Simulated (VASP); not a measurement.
# Ga3O4 (Fd-3m) in VASP: notebook

Ga3O4 is run at these levels: PBE; tasks: single point, relaxation of cell and atoms.

All numbers are computed with VASP 6.6.1; they aren't measurements. Logs are shortened: lines on timing, memory, paths and dates and some standing lists are left out, and cuts for length are marked.

## (1) The cell of the first run

The structure is cubic, space group Fd-3m (No. 227). Conventional cell: a = 8.600 Å, b = 8.600 Å, c = 8.600 Å, α = 90.00°, β = 90.00°, γ = 90.00°. Ga (site symmetry -43m) has 4 O at 2.05 Å within 2.7 Å. Ga (site symmetry -3m) has 6 O at 2.05 Å within 2.7 Å. O (site symmetry 3m) has 4 Ga at 2.05 Å and 3 O at 2.74 Å within 2.8 Å.

## (2) Single point, PBE

Contents of INCAR:

```
ALGO = Normal
EDIFF = 1E-7
ENCUT = 520
GGA = PE
ISIF = 2
ISMEAR = 0
LASPH = True
LCHARG = True
LELF = True
LREAL = False
LVHAR = True
LWAVE = False
NBANDS = 76
NELM = 80
PREC = Accurate
SIGMA = 0.2
```

Contents of KPOINTS:

```
k-points
0
Gamma
  3 3 3
```

Contents of POSCAR:

```
Ga3O4
1.0
    0.0000000000      4.3000000000      4.3000000000
    4.3000000000      0.0000000000      4.3000000000
    4.3000000000      4.3000000000      0.0000000000
Ga O
6 8
Direct
    0.7500000000      0.7500000000      0.7500000000
    0.5000000000      0.5000000000      0.5000000000
    0.1250000000      0.6250000000      0.1250000000
    0.1250000000      0.1250000000      0.6250000000
    0.1250000000      0.1250000000      0.1250000000
    0.6250000000      0.1250000000      0.1250000000
    0.8875000000      0.8875000000      0.8875000000
    0.3625000000      0.3625000000      0.3625000000
    0.3625000000      0.9125000000      0.3625000000
    0.9125000000      0.3625000000      0.3625000000
    0.8875000000      0.3375000000      0.8875000000
    0.3375000000      0.8875000000      0.8875000000
    0.8875000000      0.8875000000      0.3375000000
    0.3625000000      0.3625000000      0.9125000000
```

Potentials or basis: VASP PAW PBE potentials, release 64 (Ga_d, O).

The run is started by

```console
$ cat potpaw_PBE.64/Ga_d/POTCAR potpaw_PBE.64/O/POTCAR > POTCAR
$ mpirun -np 1 vasp_std > vasp.out
```

OUTCAR:

```text
EDIFF = 1E-7
   ENCUT = 520
   GGA = PE
   ISIF = 2
   ISMEAR = 0
   LASPH = True
   LREAL = False
   NELM = 80
   PREC = Accurate

 ion  position               nearest neighbor table
   1  0.750  0.750  0.750-  11 2.05  12 2.05  13 2.05   7 2.05
   2  0.500  0.500  0.500-   9 2.05  10 2.05  14 2.05   8 2.05
   3  0.125  0.625  0.125-   7 2.05   8 2.05  10 2.05  12 2.05  13 2.05  14 2.05
   4  0.125  0.125  0.625-   7 2.05   8 2.05   9 2.05  10 2.05  11 2.05  12 2.05
   5  0.125  0.125  0.125-   9 2.05  10 2.05  11 2.05  12 2.05  13 2.05  14 2.05
   6  0.625  0.125  0.125-   7 2.05   8 2.05   9 2.05  11 2.05  13 2.05  14 2.05
   7  0.888  0.888  0.888-   3 2.05   4 2.05   6 2.05   1 2.05
   8  0.362  0.362  0.362-   3 2.05   4 2.05   6 2.05   2 2.05
   9  0.362  0.913  0.362-   5 2.05   4 2.05   2 2.05   6 2.05
  10  0.913  0.362  0.362-   5 2.05   3 2.05   4 2.05   2 2.05
  11  0.888  0.337  0.888-   5 2.05   4 2.05   1 2.05   6 2.05
  12  0.337  0.888  0.888-   5 2.05   3 2.05   4 2.05   1 2.05
  13  0.888  0.888  0.337-   5 2.05   3 2.05   1 2.05   6 2.05
  14  0.362  0.362  0.913-   5 2.05   3 2.05   2 2.05   6 2.05

  LATTYP: Found a face centered cubic cell.
 ALAT       =     8.6000000000

  Lattice vectors:

 A1 = (   0.0000000000,   4.3000000000,   4.3000000000)
 A2 = (   4.3000000000,   0.0000000000,   4.3000000000)
 A3 = (   4.3000000000,   4.3000000000,   0.0000000000)

Analysis of symmetry for initial positions (statically):
=====================================================================
 Subroutine PRICEL returns:
 Original cell was already a primitive cell.

 Routine SETGRP: Setting up the symmetry group for a
 face centered cubic supercell.

 Subroutine GETGRP returns: Found 48 space group operations
 (whereof 24 operations were pure point group operations)
 out of a pool of 48 trial point group operations.

The static configuration has the point symmetry T_d .
 The point group associated with its full space group is O_h .

Analysis of symmetry for dynamics (positions and initial velocities):
=====================================================================
 Subroutine PRICEL returns:
 Original cell was already a primitive cell.

 Routine SETGRP: Setting up the symmetry group for a
 face centered cubic supercell.

 Subroutine GETGRP returns: Found 48 space group operations
 (whereof 24 operations were pure point group operations)
 out of a pool of 48 trial point group operations.

The dynamic configuration has the point symmetry T_d .
 The point group associated with its full space group is O_h .

 Subroutine INISYM returns: Found 48 space group operations
 (whereof 24 operations are pure point group operations),
 and found     1 'primitive' translations

----------------------------------------------------------------------------------------

                                     Primitive cell

  volume of cell :     159.0140

  direct lattice vectors                    reciprocal lattice vectors
     0.000000000  4.300000000  4.300000000    -0.116279070  0.116279070  0.116279070
     4.300000000  0.000000000  4.300000000     0.116279070 -0.116279070  0.116279070
     4.300000000  4.300000000  0.000000000     0.116279070  0.116279070 -0.116279070

  length of vectors
     6.081118318  6.081118318  6.081118318     0.201401257  0.201401257  0.201401257

  position of ions in fractional coordinates (direct lattice)
     0.750000000  0.750000000  0.750000000
     0.500000000  0.500000000  0.500000000
     0.125000000  0.625000000  0.125000000
     0.125000000  0.125000000  0.625000000
     0.125000000  0.125000000  0.125000000
     0.625000000  0.125000000  0.125000000
     0.887500000  0.887500000  0.887500000
     0.362500000  0.362500000  0.362500000
     0.362500000  0.912500000  0.362500000
     0.912500000  0.362500000  0.362500000
     0.887500000  0.337500000  0.887500000
     0.337500000  0.887500000  0.887500000
     0.887500000  0.887500000  0.337500000
     0.362500000  0.362500000  0.912500000

  ion indices of the primitive-cell ions
   primitive index   ion index
                 1           1
                 2           2
                 3           3
                 4           4
                 5           5
                 6           6
                 7           7
                 8           8
                 9           9
                10          10
                11          11
                12          12
                13          13
                14          14

----------------------------------------------------------------------------------------

 KPOINTS: k-points

Automatic generation of k-mesh.
 Grid dimensions read from file:
 generate k-points for:    3    3    3

 Generating k-lattice:

  Cartesian coordinates                     Fractional coordinates (reciprocal lattice)
    -0.038759690  0.038759690  0.038759690     0.333333333  0.000000000  0.000000000
     0.038759690 -0.038759690  0.038759690     0.000000000  0.333333333  0.000000000
     0.038759690  0.038759690 -0.038759690     0.000000000  0.000000000  0.333333333

  Length of vectors
     0.067133752  0.067133752  0.067133752

  Shift w.r.t. Gamma in fractional coordinates (k-lattice)
     0.000000000  0.000000000  0.000000000

 Subroutine IBZKPT returns following result:
 ===========================================

 Found      4 irreducible k-points:

 Following reciprocal coordinates:
            Coordinates               Weight
  0.000000  0.000000  0.000000      1.000000
  0.333333  0.000000  0.000000      8.000000
  0.333333  0.333333  0.000000      6.000000
 -0.333333  0.333333  0.000000     12.000000
   k-points           NKPTS =      4   k-points in BZ     NKDIM =      4   number of bands    NBANDS=     76
   number of dos      NEDOS =    301   number of ions     NIONS =     14
   total plane-waves  NPLWV = 110592
   dimension x,y,z NGX =    48 NGY =   48 NGZ =   48
   dimension x,y,z NGXF=    96 NGYF=   96 NGZF=   96
   ions per type =               6   8
   NGX,Y,Z   is equivalent  to a cutoff of  13.12, 13.12, 13.12 a.u.
   NGXF,Y,Z  is equivalent  to a cutoff of  26.24, 26.24, 26.24 a.u.
 SYSTEM =  unknown system
   PREC   = accura    normal or accurate (medium, high low for compatibility)
   ISTART =      0    job   : 0-new  1-cont  2-samecut
   ICHARG =      2    charge: 1-file 2-atom 10-const
   ISPIN  =      1    spin polarized calculation?
   LNONCOLLINEAR =      F non collinear calculations
   LSORBIT =      F    spin-orbit coupling
   LASPH  =      T    aspherical Exc in radial PAW
   ENCUT  =  520.0 eV  38.22 Ry    6.18 a.u.  11.31 11.31 11.31*2*pi/ulx,y,z
   NELM   =     80;   NELMIN=  2; NELMDL= -5     # of ELM steps
   EDIFF  = 0.1E-06   stopping-criterion for ELM
   LREAL  =      F    real-space projection
   EDIFFG = 0.1E-05   stopping-criterion for IOM
   NSW    =      0    number of steps for IOM
   IBRION =     -1    ionic relax: 0-MD 1-quasi-New 2-CG
   NFREE  =      0    steps in history (QN), initial steepest desc. (CG)
   ISIF   =      2    stress and relaxation
   ISYM   =      2    0-nonsym 1-usesym 2-fastsym
   POTIM  = 0.5000    time-step for ionic-motion
   TEBEG  =    0.0;   TEEND  =   0.0 temperature during run
   PSTRESS=    0.0 pullay stress
   NELECT =     126.0000    total number of electrons
   NUPDOWN=      -1.0000    fix difference up-down
   EMIN   =  10.00;   EMAX   =-10.00  energy-range for DOS
   EFERMI =   0.00;   METHOD = LEGACY
   ISMEAR =     0;   SIGMA  =   0.20  broadening in eV -4-tet -1-fermi 0-gaus
   EFERMI_NEDOS =   21; number of points for ismear=-14 and -15
   IALGO  =     38    algorithm
   IMIX   =      4    mixing-type and parameters
     AMIX     =   0.40;   BMIX     =  1.00
     AMIX_MAG =   1.60;   BMIX_MAG =  1.00
  volume/ion in A,a.u.               =      11.36        76.65
  Fermi-wavevector in a.u.,A,eV,Ry     =   1.514909  2.862763 31.224682  2.294949
  Thomas-Fermi vector in A             =   2.624504
   LORBIT       =      0    0 simple, 1 ext, 2 COOP (PROOUT), +10 PAW based schemes
   GGA     = PE    functional components
   LHFCALC =     F    Hartree Fock is set to
   AEXX    =    0.0000 exact exchange contribution
   IVDW    =     0    specifies the selected vdW correction
   LEPSILON=     F    determine dielectric tensor
   LRPA    =     F    only Hartree local field effects (RPA)
 non-spin polarized calculation
 Gauss-broadening in eV      SIGMA  =   0.20
  energy-cutoff  :      520.00
  volume of cell :      159.01
 maximum number of plane-waves:      4304
 NGX is ok and might be reduce to    48
   NGX = 23   NGY = 23   NGZ = 23

 number of electron     125.9999984 magnetization

 Free energy of the ion-electron system (eV)
  ---------------------------------------------------
  ext. energy  EPLUGINS =         0.00000000
  ---------------------------------------------------
  free energy    TOTEN  =       -79.42576142 eV

  energy without entropy =      -79.35156834  energy(sigma->0) =      -79.38866488

 E-fermi :   7.3873     XC(G=0): -11.3811

 val. band max:        7.2499177186   @ k =   0.3333   0.0000   0.0000
 cond. band min:       7.4468959372   @ k =  -0.3333   0.3333   0.0000
 fundamental gap:      0.1969782186
 Fermi energy:         7.3873235296

 k-point     1 :       0.0000    0.0000    0.0000
  band No.  band energies     occupation
      1     -14.9954      2.00000
      2     -13.7642      2.00000
      3     -13.5948      2.00000
      4     -13.5948      2.00000
      5     -13.5948      2.00000
      6     -13.4187      2.00000
[... 67 lines left out ...]
     74      12.1979      0.00000
     75      14.8041      0.00000
[... 232 lines left out ...]
     74      13.1120      0.00000
     75      13.4740      0.00000
 [bands above 75 left out]

------------------------ aborting loop because EDIFF is reached ----------------------------------------

  FORCE on cell =-STRESS in cart. coord.  units (eV):
  Direction    XX          YY          ZZ          XY          YZ          ZX
  --------------------------------------------------------------------------------------
  -------------------------------------------------------------------------------------
  Total        1.4541302      1.4541302      1.4541302     -0.0000000      0.0000000      0.0000000
  in kB       14.6513797     14.6513797     14.6513797     -0.0000000      0.0000000      0.0000000
  external PRESSURE =      14.6513797 kB  Pullay stress =       0.0000000 kB

 VOLUME and BASIS-vectors are now :
 -----------------------------------------------------------------------------
  energy-cutoff  :      520.00
  volume of cell :      159.01
      direct lattice vectors                 reciprocal lattice vectors
     0.000000000  4.300000000  4.300000000    -0.116279070  0.116279070  0.116279070
     4.300000000  0.000000000  4.300000000     0.116279070 -0.116279070  0.116279070
     4.300000000  4.300000000  0.000000000     0.116279070  0.116279070 -0.116279070

 POSITION                                       TOTAL-FORCE (eV/Angst)
 -----------------------------------------------------------------------------------
      6.45000      6.45000      6.45000         0.000000      0.000000      0.000000
      4.30000      4.30000      4.30000         0.000000      0.000000      0.000000
      3.22500      1.07500      3.22500         0.000000      0.000000      0.000000
      3.22500      3.22500      1.07500         0.000000      0.000000      0.000000
      1.07500      1.07500      1.07500         0.000000      0.000000      0.000000
      1.07500      3.22500      3.22500         0.000000      0.000000      0.000000
      7.63250      7.63250      7.63250         0.014875      0.014875      0.014875
      3.11750      3.11750      3.11750        -0.014875     -0.014875     -0.014875
      5.48250      3.11750      5.48250         0.014875     -0.014875      0.014875
      3.11750      5.48250      5.48250        -0.014875      0.014875      0.014875
      5.26750      7.63250      5.26750        -0.014875      0.014875     -0.014875
      7.63250      5.26750      5.26750         0.014875     -0.014875     -0.014875
      5.26750      5.26750      7.63250        -0.014875     -0.014875      0.014875
      5.48250      5.48250      3.11750         0.014875      0.014875     -0.014875
 -----------------------------------------------------------------------------------
    total drift:                               -0.000000     -0.000000      0.000000

  FREE ENERGIE OF THE ION-ELECTRON SYSTEM (eV)
  ---------------------------------------------------
  free  energy   TOTEN  =       -79.4257614237 eV

  energy  without entropy=      -79.3515683354  energy(sigma->0) =      -79.38866488
```

Run time: 65 s. Hardware: 1 thread of Intel Xeon 6975P-C (Granite Rapids), shared host; peak memory 0.31 GiB.

Results:

```
Free energy            : -79.4258 eV
Pressure               : 1.5 GPa
Largest force          : 0.026 eV/Å
Band gap on the k mesh : zero (bands 63 and 64 overlap by 0.82 eV)
```

Forces on the atoms (eV/Å):
```
Ga   0.000  0.000  0.000
Ga   0.000  0.000  0.000
Ga   0.000  0.000  0.000
Ga   0.000  0.000  0.000
Ga   0.000  0.000  0.000
Ga   0.000  0.000  0.000
O    0.015  0.015  0.015
O   -0.015 -0.015 -0.015
O    0.015 -0.015  0.015
O   -0.015  0.015  0.015
O   -0.015  0.015 -0.015
O    0.015 -0.015 -0.015
O   -0.015 -0.015  0.015
O    0.015  0.015 -0.015
```

Caveat: the k points lie up to 0.42 Å⁻¹ apart, too coarse for converged energies and pressures of a metal.

(Part 1 of 2 ends here.)
